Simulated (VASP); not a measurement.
# CsAg5TeSe2 (P4/mmm) in VASP: single point with PBE

Aim: the single point of CsAg5TeSe2 with PBE.

All numbers are computed with VASP 6.6.1; they aren't measurements. Logs are shortened: lines on timing, memory, paths and dates and some standing lists are left out, and cuts for length are marked.

## 1. The cell of the first run

It takes space group P4/mmm (No. 123, tetragonal). The conventional cell has a = 4.426 Å, b = 4.426 Å, c = 11.534 Å, α = 90.00°, β = 90.00°, γ = 90.00°. Cs (site symmetry 4/mmm) has 8 Se at 3.76 Å and 8 Ag at 4.14 Å and 4 Cs at 4.43 Å within 4.9 Å. Te (site symmetry 4/mmm) has 12 Ag at 3.13 to 3.17 Å within 4.1 Å. Within 4.1 Å of Ag (site symmetry 4/mmm) lie 4 Te at 3.13 Å and 8 Ag at 3.17 Å and 2 Se at 3.68 Å. Within 3.5 Å of Ag (site symmetry 2mm) lie 2 Se at 2.62 Å and 6 Ag at 3.13 to 3.17 Å and 2 Te at 3.17 Å. Within 3.5 Å of Se (site symmetry 4mm) lie 4 Ag at 2.62 Å.

## 2. Single point, PBE

INCAR

```
SYSTEM = CsAg5TeSe2
PREC     = Accurate       ! precision mode
ENCUT    = 500            ! plane-wave cutoff, eV
EDIFF    = 1E-6           ! SCF threshold, eV
ISMEAR   = -1             ! smearing method
SIGMA    = 0.0513         ! smearing width, eV
LREAL    = .False.        ! projectors in reciprocal space
LASPH    = .True.         ! aspherical terms in the spheres
NELM     = 120            ! most SCF steps
ALGO     = Normal         ! electronic algorithm
ISIF     = 2              ! what is computed and relaxed
LWAVE    = .False.        ! write WAVECAR
LCHARG   = .True.         ! write CHGCAR
GGA      = PE             ! functional
LELF     = .True.         ! ELF
LVHAR    = .True.       
NBANDS   = 51             ! bands
GGA_COMPAT= .False.
```

KPOINTS

```
Automatic mesh
0
Gamma
  6 6 3
  0 0 0
```

POSCAR

```
CsAg5TeSe2
1.0
    4.4256890000      0.0000000000      0.0000000000
    0.0000000000      4.4256890000      0.0000000000
    0.0000000000      0.0000000000     11.5344790000
Cs Te Ag Se
1 1 5 2
Direct
    0.5000000000      0.5000000000      0.5000000000
    0.5000000000      0.5000000000      0.0000000000
    0.0000000000      0.0000000000      0.0000000000
    0.0000000000      0.5000000000      0.1964400000
    0.5000000000      0.0000000000      0.1964400000
    0.0000000000      0.5000000000      0.8035600000
    0.5000000000      0.0000000000      0.8035600000
    0.0000000000      0.0000000000      0.3186500000
    0.0000000000      0.0000000000      0.6813500000
```

Potentials or basis: VASP PAW PBE potentials, release 64 (Cs_sv, Te, Ag, Se).

Launch:

```console
> cat potpaw_PBE.64/Cs_sv/POTCAR potpaw_PBE.64/Te/POTCAR potpaw_PBE.64/Ag/POTCAR potpaw_PBE.64/Se/POTCAR > POTCAR
> mpirun -np 1 vasp_std > vasp.out
```

OUTCAR:

```text
SYSTEM = CsAg5TeSe2
   PREC = Accurate
   ENCUT = 500
   EDIFF = 1E-6
   ISMEAR = -1
   LREAL = .False.
   LASPH = .True.
   NELM = 120
   ISIF = 2
   GGA = PE

 ion  position               nearest neighbor table
   1  0.500  0.500  0.500-
   2  0.500  0.500  0.000-   3 3.13   3 3.13   3 3.13   3 3.13   7 3.17   4 3.17   5 3.17   7 3.17
                             5 3.17   4 3.17   6 3.17   6 3.17
   3  0.000  0.000  0.000-   2 3.13   2 3.13   2 3.13   2 3.13   7 3.17   4 3.17   4 3.17   6 3.17
                             5 3.17   5 3.17   7 3.17   6 3.17
   4  0.000  0.500  0.196-   8 2.62   8 2.62   5 3.13   5 3.13   5 3.13   5 3.13   3 3.17   2 3.17
                             3 3.17   2 3.17
   5  0.500  0.000  0.196-   8 2.62   8 2.62   4 3.13   4 3.13   4 3.13   4 3.13   3 3.17   3 3.17
                             2 3.17   2 3.17
   6  0.000  0.500  0.804-   9 2.62   9 2.62   7 3.13   7 3.13   7 3.13   7 3.13   3 3.17   2 3.17
                             3 3.17   2 3.17
   7  0.500  0.000  0.804-   9 2.62   9 2.62   6 3.13   6 3.13   6 3.13   6 3.13   3 3.17   3 3.17
                             2 3.17   2 3.17
   8  0.000  0.000  0.319-   4 2.62   5 2.62   4 2.62   5 2.62
   9  0.000  0.000  0.681-   6 2.62   7 2.62   6 2.62   7 2.62

  LATTYP: Found a simple tetragonal cell.
 ALAT       =     4.4256890000
 C/A-ratio  =     2.6062561106

  Lattice vectors:

 A1 = (   4.4256890000,   0.0000000000,   0.0000000000)
 A2 = (   0.0000000000,   4.4256890000,   0.0000000000)
 A3 = (   0.0000000000,   0.0000000000,  11.5344790000)

Analysis of symmetry for initial positions (statically):
=====================================================================
 Subroutine PRICEL returns:
 Original cell was already a primitive cell.

 Routine SETGRP: Setting up the symmetry group for a
 simple tetragonal supercell.

 Subroutine GETGRP returns: Found 16 space group operations
 (whereof 16 operations were pure point group operations)
 out of a pool of 16 trial point group operations.

The static configuration has the point symmetry D_4h.

Analysis of symmetry for dynamics (positions and initial velocities):
=====================================================================
 Subroutine PRICEL returns:
 Original cell was already a primitive cell.

 Routine SETGRP: Setting up the symmetry group for a
 simple tetragonal supercell.

 Subroutine GETGRP returns: Found 16 space group operations
 (whereof 16 operations were pure point group operations)
 out of a pool of 16 trial point group operations.

The dynamic configuration has the point symmetry D_4h.

 Subroutine INISYM returns: Found 16 space group operations
 (whereof 16 operations are pure point group operations),
 and found     1 'primitive' translations

----------------------------------------------------------------------------------------

                                     Primitive cell

  volume of cell :     225.9226

  direct lattice vectors                    reciprocal lattice vectors
     4.425689000  0.000000000  0.000000000     0.225953518  0.000000000  0.000000000
     0.000000000  4.425689000  0.000000000     0.000000000  0.225953518  0.000000000
     0.000000000  0.000000000 11.534479000     0.000000000  0.000000000  0.086696590

  length of vectors
     4.425689000  4.425689000 11.534479000     0.225953518  0.225953518  0.086696590

  position of ions in fractional coordinates (direct lattice)
     0.500000000  0.500000000  0.500000000
     0.500000000  0.500000000  0.000000000
     0.000000000  0.000000000  0.000000000
     0.000000000  0.500000000  0.196440000
     0.500000000  0.000000000  0.196440000
     0.000000000  0.500000000  0.803560000
     0.500000000  0.000000000  0.803560000
     0.000000000  0.000000000  0.318650000
     0.000000000  0.000000000  0.681350000

  ion indices of the primitive-cell ions
   primitive index   ion index
                 1           1
                 2           2
                 3           3
                 4           4
                 5           5
                 6           6
                 7           7
                 8           8
                 9           9

----------------------------------------------------------------------------------------

 KPOINTS: Automatic mesh

Automatic generation of k-mesh.
 Grid dimensions read from file:
 generate k-points for:    6    6    3

 Generating k-lattice:

  Cartesian coordinates                     Fractional coordinates (reciprocal lattice)
     0.037658920  0.000000000  0.000000000     0.166666667  0.000000000  0.000000000
     0.000000000  0.037658920  0.000000000     0.000000000  0.166666667  0.000000000
     0.000000000  0.000000000  0.028898863     0.000000000  0.000000000  0.333333333

  Length of vectors
     0.037658920  0.037658920  0.028898863

  Shift w.r.t. Gamma in fractional coordinates (k-lattice)
     0.000000000  0.000000000  0.000000000

 Subroutine IBZKPT returns following result:
 ===========================================

 Found     20 irreducible k-points:

 Following reciprocal coordinates:
            Coordinates               Weight
  0.000000  0.000000  0.000000      1.000000
  0.166667  0.000000  0.000000      4.000000
  0.333333  0.000000  0.000000      4.000000
  0.500000  0.000000  0.000000      2.000000
  0.166667  0.166667  0.000000      4.000000
  0.333333  0.166667  0.000000      8.000000
[... 12 lines left out ...]
  0.500000  0.333333  0.333333      8.000000
  0.500000  0.500000  0.333333      2.000000
   k-points           NKPTS =     20   k-points in BZ     NKDIM =     20   number of bands    NBANDS=     51
   number of dos      NEDOS =    301   number of ions     NIONS =      9
   total plane-waves  NPLWV =  86016
   dimension x,y,z NGX =    32 NGY =   32 NGZ =   84
   dimension x,y,z NGXF=    64 NGYF=   64 NGZF=  168
   ions per type =               1   1   5   2
   NGX,Y,Z   is equivalent  to a cutoff of  12.02, 12.02, 12.11 a.u.
   NGXF,Y,Z  is equivalent  to a cutoff of  24.04, 24.04, 24.21 a.u.
 SYSTEM =  CsAg5TeSe2
   PREC   = accura    normal or accurate (medium, high low for compatibility)
   ISTART =      0    job   : 0-new  1-cont  2-samecut
   ICHARG =      2    charge: 1-file 2-atom 10-const
   ISPIN  =      1    spin polarized calculation?
   LNONCOLLINEAR =      F non collinear calculations
   LSORBIT =      F    spin-orbit coupling
   LASPH  =      T    aspherical Exc in radial PAW
   ENCUT  =  500.0 eV  36.75 Ry    6.06 a.u.   8.07  8.07 21.03*2*pi/ulx,y,z
   NELM   =    120;   NELMIN=  2; NELMDL= -5     # of ELM steps
   EDIFF  = 0.1E-05   stopping-criterion for ELM
   LREAL  =      F    real-space projection
   EDIFFG = 0.1E-04   stopping-criterion for IOM
   NSW    =      0    number of steps for IOM
   IBRION =     -1    ionic relax: 0-MD 1-quasi-New 2-CG
   NFREE  =      0    steps in history (QN), initial steepest desc. (CG)
   ISIF   =      2    stress and relaxation
   ISYM   =      2    0-nonsym 1-usesym 2-fastsym
   POTIM  = 0.5000    time-step for ionic-motion
   TEBEG  =    0.0;   TEEND  =   0.0 temperature during run
   PSTRESS=    0.0 pullay stress
   NELECT =      82.0000    total number of electrons
   NUPDOWN=      -1.0000    fix difference up-down
   EMIN   =  10.00;   EMAX   =-10.00  energy-range for DOS
   EFERMI =   0.00;   METHOD = LEGACY
   ISMEAR =    -1;   SIGMA  =   0.05  broadening in eV -4-tet -1-fermi 0-gaus
   EFERMI_NEDOS =   21; number of points for ismear=-14 and -15
   IALGO  =     38    algorithm
   IMIX   =      4    mixing-type and parameters
     AMIX     =   0.40;   BMIX     =  1.00
     AMIX_MAG =   1.60;   BMIX_MAG =  1.00
  volume/ion in A,a.u.               =      25.10       169.40
  Fermi-wavevector in a.u.,A,eV,Ry     =   1.167776  2.206777 18.554274  1.363701
  Thomas-Fermi vector in A             =   2.304272
   LORBIT       =      0    0 simple, 1 ext, 2 COOP (PROOUT), +10 PAW based schemes
   GGA     = PE    functional components
   LHFCALC =     F    Hartree Fock is set to
   AEXX    =    0.0000 exact exchange contribution
   IVDW    =     0    specifies the selected vdW correction
   LEPSILON=     F    determine dielectric tensor
   LRPA    =     F    only Hartree local field effects (RPA)
 non-spin polarized calculation
  energy-cutoff  :      500.00
  volume of cell :      225.92
 maximum number of plane-waves:      5776
   NGX = 17   NGY = 17   NGZ = 43

 number of electron      82.0000057 magnetization

 Free energy of the ion-electron system (eV)
  ---------------------------------------------------
  ext. energy  EPLUGINS =         0.00000000
  ---------------------------------------------------
  free energy    TOTEN  =       -27.38872508 eV

  energy without entropy =      -27.38174445  energy(sigma->0) =      -27.38523476

 E-fermi :   5.0917     XC(G=0):  -9.9276

 val. band max:        5.0621644981   @ k =   0.5000   0.0000   0.0000
 cond. band min:       5.4575376322   @ k =   0.1667   0.0000   0.0000
 fundamental gap:      0.3953731341
 Fermi energy:         5.0916575787

 k-point     1 :       0.0000    0.0000    0.0000
  band No.  band energies     occupation
      1     -16.7659      2.00000
      2      -7.8951      2.00000
      3      -7.8821      2.00000
      4      -6.5258      2.00000
      5      -3.5714      2.00000
      6      -3.4349      2.00000
[... 43 lines left out ...]
     50      10.0330      0.00000
     51      10.0330      0.00000

 k-point     2 :       0.1667    0.0000    0.0000
  band No.  band energies     occupation
      1     -16.7571      2.00000
      2      -7.8680      2.00000
      3      -7.8366      2.00000
      4      -6.4465      2.00000
      5      -3.5900      2.00000
      6      -3.5507      2.00000
[... 964 lines left out ...]
 k-point    20 :       0.5000    0.5000    0.3333
  band No.  band energies     occupation
      1     -16.6983      2.00000
      2      -7.6110      2.00000
      3      -7.5527      2.00000
      4      -6.0144      2.00000
      5      -3.8948      2.00000
      6      -3.8948      2.00000
[... 43 lines left out ...]
     50      11.0642      0.00000
     51      11.2347      0.00000

------------------------ aborting loop because EDIFF is reached ----------------------------------------

  FORCE on cell =-STRESS in cart. coord.  units (eV):
  Direction    XX          YY          ZZ          XY          YZ          ZX
  --------------------------------------------------------------------------------------
  -------------------------------------------------------------------------------------
  Total        0.9525614      0.9525614      1.1576151      0.0000000      0.0000000      0.0000000
  in kB        6.7552872      6.7552872      8.2094680      0.0000000      0.0000000      0.0000000
  external PRESSURE =       7.2400141 kB  Pullay stress =       0.0000000 kB

 VOLUME and BASIS-vectors are now :
 -----------------------------------------------------------------------------
  energy-cutoff  :      500.00
  volume of cell :      225.92
      direct lattice vectors                 reciprocal lattice vectors
     4.425689000  0.000000000  0.000000000     0.225953518  0.000000000  0.000000000
     0.000000000  4.425689000  0.000000000     0.000000000  0.225953518  0.000000000
     0.000000000  0.000000000 11.534479000     0.000000000  0.000000000  0.086696590

 POSITION                                       TOTAL-FORCE (eV/Angst)
 -----------------------------------------------------------------------------------
      2.21284      2.21284      5.76724         0.000000      0.000000     -0.000000
      2.21284      2.21284      0.00000         0.000000      0.000000     -0.000000
      0.00000      0.00000      0.00000         0.000000      0.000000     -0.000000
      0.00000      2.21284      2.26583         0.000000      0.000000     -0.360034
      2.21284      0.00000      2.26583         0.000000      0.000000     -0.360034
      0.00000      2.21284      9.26865         0.000000      0.000000      0.360034
      2.21284      0.00000      9.26865        -0.000000      0.000000      0.360034
      0.00000      0.00000      3.67546        -0.000000     -0.000000      0.435292
      0.00000      0.00000      7.85902         0.000000     -0.000000     -0.435292
 -----------------------------------------------------------------------------------
    total drift:                                0.000000      0.000000      0.000000

  FREE ENERGIE OF THE ION-ELECTRON SYSTEM (eV)
  ---------------------------------------------------
  free  energy   TOTEN  =       -27.3887250788 eV

  energy  without entropy=      -27.3817444468  energy(sigma->0) =      -27.38523476
```

Wall time 3.8 min (1 thread of Intel Xeon 8481C, shared host); peak memory 0.41 GiB.

Results:

| Item | Value |
| --- | --- |
| Free energy | -27.3887 eV |
| Pressure | 0.7 GPa |
| Largest force | 0.435 eV/Å |
| Band gap on the k mesh | zero (bands 41 and 42 overlap by 0.33 eV) |

Forces in eV/Å, atoms in the order of the input:
```
Cs   0.000  0.000  0.000
Te   0.000  0.000  0.000
Ag   0.000  0.000  0.000
Ag   0.000  0.000 -0.360
Ag   0.000  0.000 -0.360
Ag   0.000  0.000  0.360
Ag   0.000  0.000  0.360
Se   0.000  0.000  0.435
Se   0.000  0.000 -0.435
```

Stress tensor (GPa, compression positive):
```
0.68 0.00 0.00
0.00 0.68 0.00
0.00 0.00 0.82
```

Caveat: semilocal functionals underestimate gaps, and a narrow one can read as zero; spin-orbit coupling is left out, which moves the levels of the heavy elements.

The gap in the log of VASP goes by the Fermi energy; the results here count the filled bands.